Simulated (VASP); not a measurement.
A run of VASP 6.6.1 is set up as follows.

The input INCAR:

```
  PREC = Accurate
  ENCUT = 520
  EDIFF = 1E-6
  ISMEAR = 0
  SIGMA = 0.04
  LREAL = False
  LASPH = True
  NELM = 120
  ALGO = Normal
  ISIF = 2
  LWAVE = False
  LCHARG = False
  LDIPOL = True
  IDIPOL = 3
  DIPOL = 0.5 0.5 0.608
  GGA = PE
  IVDW = 12
  NBANDS = 11
  GGA_COMPAT = False
  NELMDL = -8
```

File KPOINTS:

```
Automatic mesh
0
Gamma
  12 12 1
```

Contents of POSCAR:

```
SiC
1.0
    3.1488880277      0.0000000000      0.0000000000
   -1.5744440138      2.7270170256      0.0000000000
    0.0000000000      0.0000000000     18.2000000000
Si C
1 1
Direct
    0.3333333333      0.6666666667      0.6082126761
    0.6666666667      0.3333333333      0.6085073856
```

Potentials or basis: VASP PAW PBE potentials, release 64 (Si, C).

Run with:

```sh
$ cat potpaw_PBE.64/Si/POTCAR potpaw_PBE.64/C/POTCAR > POTCAR
$ mpirun -np 1 vasp_std > vasp.out
```

Q: What does it give for the dispersion energy per atom?

A: -0.119 eV.

Q: Estimate the band gap on the k mesh.

A: 2.39 eV.

Forces on the atoms (eV/Å):
```
Si   0.000  0.000  0.031
C    0.000  0.000 -0.031
```

Run time: the PBE+D3(BJ) single point behind this (2 atoms in its input) needed 47 s (wall time) on one MPI rank of Intel Xeon Platinum 8259CL (Skylake/Cascade Lake). The host was shared, so the time is rough.
